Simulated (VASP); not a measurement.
# AcS: single point with PBEsol

Crystal: AcS.

```
CELL_PARAMETERS angstrom
4.09573 0.00000 0.00000
-2.04786 3.54700 0.00000
0.00000 0.00000 7.67508
ATOMIC_POSITIONS crystal
Ac 0.00000 0.00000 0.00000
Ac 0.00000 0.00000 0.50000
S 0.33333 0.66667 0.25000
S 0.66667 0.33333 0.75000
```

| Quantity | Value |
| --- | --- |
| Program | VASP 6.6.1 |
| Task | single point |
| Functional | PBEsol |
| Potentials or basis | VASP PAW PBE potentials, release 64 (Ac, S) |
| Cutoff | 520 eV |
| k mesh | 10 × 10 × 4 |
| Occupations | gaussian, width 0.05 eV |
| Spin | no spin polarisation |
| Dipole correction | no |
| k mesh for the DOS | 15 × 15 × 6 |
| Occupations for the DOS | tetrahedron |
| Further INCAR settings | ALGO = Normal; EDIFF = 1e-06; NBANDS = 25 |

| Quantity | Value |
| --- | --- |
| Valence electrons inside the program's atomic spheres | Ac 8.40; S 3.72 |

Levels at points of the mesh, in eV from the Fermi level:
```csv
k point,band 15,band 16,band 17,band 18,band 19,band 20
"(0.00, 0.00, 0.00)",-3.27,-3.27,-1.65,0.45,0.84,0.84
"(0.00, 0.00, 0.50)",-3.83,-3.83,-0.01,-0.01,1.51,1.51
```

Wall time 5.2 min on 1 thread of Intel(R) Xeon(R) Platinum 8488C (Sapphire Rapids), with other jobs on the host, peak memory 0.44 GiB.

Caveat: spin-orbit coupling is left out, which moves the levels of the heavy elements.
